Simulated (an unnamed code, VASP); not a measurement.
# Two plane-wave programs on LaTlO2

Contents of INCAR:

```
PREC     = Accurate       # precision mode
ENCUT    = 520            # plane-wave cutoff, eV
EDIFF    = 1E-6           # SCF threshold, eV
ISMEAR   = 0              # smearing method
SIGMA    = 0.01           # smearing width, eV
LREAL    = F              # projectors in reciprocal space
LASPH    = T              # aspherical terms in the spheres
NELM     = 100            # most SCF steps
ALGO     = Normal         # electronic algorithm
ISIF     = 2              # what is computed and relaxed
LWAVE    = F              # write WAVECAR
LCHARG   = F              # write CHGCAR
GGA      = PE             # functional
NBANDS   = 46             # bands
```

File KPOINTS:

```
regular mesh
0
Gamma
  6 6 6
```

POSCAR

```
LaTlO2
1.0
   -2.5401062817      2.5401062817      5.8319945275
    2.5401062817     -2.5401062817      5.8319945275
    2.5401062817      2.5401062817     -5.8319945275
Tl O La
2 4 2
Direct
    0.7500000000      0.2500000000      0.5000000000
    0.0000000000      0.0000000000      0.0000000000
    0.4520396072     -0.0479603928      0.5000000000
    0.7020396072      0.7020396072      0.0000000000
    0.0479603928      0.5479603928      0.5000000000
    0.2979603928      0.2979603928      0.0000000000
    0.2500000000      0.7500000000      0.5000000000
    0.5000000000      0.5000000000      0.0000000000
```

Input for the unnamed code:

```yaml
crystal:
  lattice:
    - [-2.5401062817, 2.5401062817, 5.8319945275]
    - [2.5401062817, -2.5401062817, 5.8319945275]
    - [2.5401062817, 2.5401062817, -5.8319945275]
  atoms:
    - { symbol: Tl, position: [0.75, 0.25, 0.5] }
    - { symbol: O, position: [0.4520396072, -0.0479603928, 0.5] }
    - { symbol: Tl, position: [0.0, 0.0, 0.0] }
    - { symbol: O, position: [0.7020396072, 0.7020396072, 0.0] }
    - { symbol: La, position: [0.25, 0.75, 0.5] }
    - { symbol: O, position: [0.0479603928, 0.5479603928, 0.5] }
    - { symbol: La, position: [0.5, 0.5, 0.0] }
    - { symbol: O, position: [0.2979603928, 0.2979603928, 0.0] }
kpoints:
  mp_grid: { grid: [6, 6, 6] }
hamiltonian:
  xc: pbe
scf:
  occupations: { method: fixed }
  n_extra_bands: 6
output:
  forces: true
  stress: true
  eigenvalues: true
```

Alike in both runs: task single point; functional PBE; k mesh 6 × 6 × 6; no spin polarisation.

|  | VASP | unnamed code |
| --- | --- | --- |
| version | VASP 6.6.1 | unnamed code |
| potentials or method | VASP PAW PBE potentials, release 64 (Tl_d, O, La) | plane waves, PAW |
| plane-wave cutoff (eV) | 520 | 420 |
| occupations | gaussian, width 0.01 eV | fixed |
| valence electrons in the cell | 72 | 72 |

```tsv
	VASP	unnamed code	unnamed code less VASP
gap on the k mesh at the Fermi level (eV)	0.95	0.94	-0.012
pressure (GPa)	2.6	2.8	+0.17
rms of the force components (eV/Å)	0.047	0.048	+0.0016
```

Spin-orbit coupling is off throughout.

Time and hardware:

- unnamed code: 6.2 s of wall time on 2 threads of an Arm Neoverse V2, started by `dft run input.yaml --threads 2 --pin off --max-ram 3686MiB --backend cpu --events-out ev --progress --plain --runs-dir out`.

Each run was timed once on a shared host, so it is rough. A run may also have computed things that aren't shown. The unnamed code was a development build.
